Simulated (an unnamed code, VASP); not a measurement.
# One calculation of I, two programs

The input INCAR:

```
PREC = Accurate
ENCUT = 520
EDIFF = 1E-6
ISMEAR = 0
SIGMA = 1.0
LREAL = False
LASPH = True
NELM = 100
ALGO = Normal
ISIF = 2
LWAVE = False
LCHARG = False
NBANDS = 22
```

File KPOINTS:

```
regular mesh
0
Gamma
  9 9 4
```

File POSCAR:

```
I
1.0
    3.5886574692     -2.1413150360      0.0000000000
    3.5886574692      2.1413150360      0.0000000000
    0.0000000000      0.0000000000      9.6272130010
I
4
Direct
    0.8254264989      0.1745735011      0.1231842597
    0.6745735011      0.3254264989      0.6231842597
    0.1745735011      0.8254264989      0.8768157403
    0.3254264989      0.6745735011      0.3768157403
```

Input for the unnamed code:

```yaml
crystal:
  lattice:
    - [3.5886574692, -2.141315036, 0.0]
    - [3.5886574692, 2.141315036, 0.0]
    - [0.0, 0.0, 9.627213001]
  atoms:
    - { symbol: I, position: [0.8254264989, 0.1745735011, 0.1231842597] }
    - { symbol: I, position: [0.6745735011, 0.3254264989, 0.6231842597] }
    - { symbol: I, position: [0.1745735011, 0.8254264989, 0.8768157403] }
    - { symbol: I, position: [0.3254264989, 0.6745735011, 0.3768157403] }
hamiltonian:
  xc: lda
  pseudopotentials:
    kind: paw
    paw:
      I: "pseudopotentials/I.paw"
basis:
  ecutwfc: 420
  fft_grid_basis: typed
kpoints:
  mp_grid: { grid: [9, 9, 4], shift: [0, 0, 0] }
magnetization:
  spin_polarized: false
scf:
  occupations: { method: gaussian, width: 1.0 }
  lower_state_search: "off"
output:
  stress: true
  write_density: true
  write_potential: true
  elf: true
  volumetric_format: npy
```

Alike in both runs: task single point; functional LDA; k mesh 9 × 9 × 4; occupations gaussian, width 1 eV; no spin polarisation.

|  | VASP | unnamed code |
| --- | --- | --- |
| version | VASP 6.6.1 | unnamed code |
| potentials or method | VASP PAW LDA potentials, release 64 (I) | plane waves (420 eV) with PAW, scalar-relativistic |
| plane-wave cutoff (eV) | 520 | 420 |
| valence electrons in the cell | 28 | 68 |

|  | VASP | unnamed code | unnamed code less VASP |
| --- | --- | --- | --- |
| pressure (GPa) | 0.9 | 0.9 | +0.01 |
| traceless stress, the component that is largest in VASP (GPa) | -1.31 | -1.31 | +0.001 |

The unnamed code warns that its potentials were made for another functional, while VASP's fit it. LDA's correlation is that of Perdew and Zunger in VASP and of Perdew and Wang (1992) in the unnamed code. VASP's potentials hold 28 valence electrons a cell and the unnamed code's 68, so a difference there can come from the potentials and not from the codes.

Neither program's run includes spin-orbit coupling.

Run times:

|  | unnamed code | VASP |
| --- | --- | --- |
| wall time | 16 s | not given |
| run on | 2 threads | 1 core |
| processor | Arm Neoverse V2 | Intel Xeon Platinum 8375C (Ice Lake) |
| launch command | `dft run input.yaml --threads 2 --pin off --max-ram 5120MiB --backend cpu --events-out ev --progress --plain --runs-dir out` | `mpirun -np 1 vasp_std > vasp.out` |

Each time is that of a single run on a shared host, so it is rough. A time includes anything else that the run computed. The unnamed code was a development build.
